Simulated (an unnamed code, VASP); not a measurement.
# TiTe2 in VASP and in the unnamed code

Contents of INCAR:

```
  AGGAC = 1.0
  AGGAX = 1.0
  ALDAC = 0.0
  ALDAX = 1.0
  ALGO = Normal
  EDIFF = 1E-7
  EDIFFG = -0.01
  ENCUT = 600
  GGA = B5
  IBRION = 2
  ISIF = 3
  ISMEAR = -1
  LASPH = T
  LCHARG = F
  LREAL = F
  LWAVE = F
  NELM = 80
  NSW = 60
  PREC = Accurate
  SIGMA = 0.05
```

KPOINTS

```
k-points
0
Gamma
  8 8 4
```

The input POSCAR:

```
TiTe2
1.0
    3.7770000000      0.0000000000      0.0000000000
   -1.8885000000      3.2709779501      0.0000000000
    0.0000000000      0.0000000000      6.4980000000
Te Ti
2 1
Direct
    0.3333333333      0.6666666667      0.7372000000
    0.6666666667      0.3333333333      0.2628000000
    0.0000000000      0.0000000000      0.0000000000
```

The input input.yaml:

```yaml
crystal:
  lattice:
    - [3.777, 0.0, 0.0]
    - [-1.8885, 3.2709779501, 0.0]
    - [0.0, 0.0, 6.498]
  atoms:
    - { symbol: Te, position: [0.3333333333, 0.6666666667, 0.7372] }
    - { symbol: Te, position: [0.6666666667, 0.3333333333, 0.2628] }
    - { symbol: Ti, position: [0.0, 0.0, 0.0] }
hamiltonian:
  xc: blyp
  pseudopotentials: { kind: paw }
kpoints:
  mp_grid: { grid: [8, 8, 4] }
scf:
  occupations: { method: fermi_dirac, width: 0.05 }
output:
  forces: true
  stress: true
  write_density: true
  write_potential: true
  elf: true
  volumetric_format: npy
relax:
  f_tol: 0.01
  max_steps: 40
  cell: { stress_tol: 0.05 }
```

Alike in both runs: task relaxation of cell and atoms; functional BLYP; k mesh 8 × 8 × 4; occupations fermi-dirac, width 0.05 eV; no spin polarisation.

|  | VASP | unnamed code |
| --- | --- | --- |
| version | VASP 6.6.1 | unnamed code |
| potentials or method | VASP PAW PBE potentials, release 64 (Te, Ti_sv) | unnamed-code PAW |
| plane-wave cutoff (eV) | 600 | 420 |
| valence electrons in the cell | 24 | 44 |

The unnamed code gave:

```
gap on the k mesh at the Fermi level, each at its own relaxed structure (eV)  : none
relaxed volume (Å³/atom)                                                      : 44.01
relaxed length of the cell vector where the two differ most in proportion (Å) : 9.962
```

Task: What did VASP give for the same quantities?

Result: gap on the k mesh at the Fermi level, each at its own relaxed structure (eV): none; relaxed volume (Å³/atom): 38.98; relaxed length of the cell vector where the two differ most in proportion (Å): 8.813.

VASP's potentials were made for PBE, not for BLYP. A gap of «none» marks a metal or a gap that the smearing closes. One of these differences is far larger than is usual between the two programs; its cause wasn't traced. VASP's potentials hold 24 valence electrons a cell and the unnamed code's 44, so a difference there can come from the potentials and not from the codes.

Neither program's run includes spin-orbit coupling. Noted on VASP's run: the volume moved by over 15 %. Noted on the unnamed code's run: the volume moved by over 15 %; the plane-wave basis is chosen anew once the cell has moved, so the energies of steps on either side of that aren't comparable.

How long it took:

- unnamed code: 34 s of wall time on 2 threads of an Intel Xeon 6975P-C (Granite Rapids), started by `dft run input.yaml --threads 2 --pin off --max-ram 5632MiB --backend cpu --events-out ev --progress --plain --runs-dir out`.

Each time is that of a single run on a shared host, so it is rough. The unnamed code's time covers its whole relaxation, of 24 steps. The unnamed code was a development build.
